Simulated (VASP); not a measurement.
Crystal: Na.

```
Na
1.0
    -2.14100    2.14100    2.14100
     2.14100   -2.14100    2.14100
     2.14100    2.14100   -2.14100
Na
1
Direct
  0.00000 0.00000 0.00000
```

```yaml
Program: VASP 6.6.1
Task: relaxation of cell and atoms
Functional: LDA
Potentials_or_basis: VASP PAW LDA potentials, release 64 (Na_pv)
Cutoff: 500 eV
k_mesh: 7 × 7 × 7
Occupations: gaussian, width 0.1 eV
Spin: no spin polarisation
```

At the start: pressure -1.1 GPa; volume 39.26 Å³/atom.

Question: Where does the relaxation end?

Answer: Over 3 steps the energy falls by 24.1 meV/atom and the volume is 33.22 Å³/atom (-15.4 %); space group Im-3m (No. 229, to 0.1 Å) before and after.

Step by step:
```csv
step,energy change (eV),largest force (eV/Å),pressure (GPa),volume (Å³)
1,0.0000,0.0000,-1.14,39.26
2,-0.0102,0.0000,-0.94,37.68
3,-0.0241,0.0000,0.01,33.22
```

Final structure:
```
CELL_PARAMETERS angstrom
-2.02512 2.02512 2.02512
2.02512 -2.02512 2.02512
2.02512 2.02512 -2.02512
ATOMIC_POSITIONS crystal
Na 0.00000 0.00000 0.00000
```

Caveat: the volume moved by over 15 % at a fixed basis, so the end points are rough.

Time and hardware: the LDA cell relaxation behind this took 11 s on one MPI rank of Intel Xeon 8259CL. Command: `mpirun -np 1 vasp_std > vasp.out`. The host was shared with other jobs.
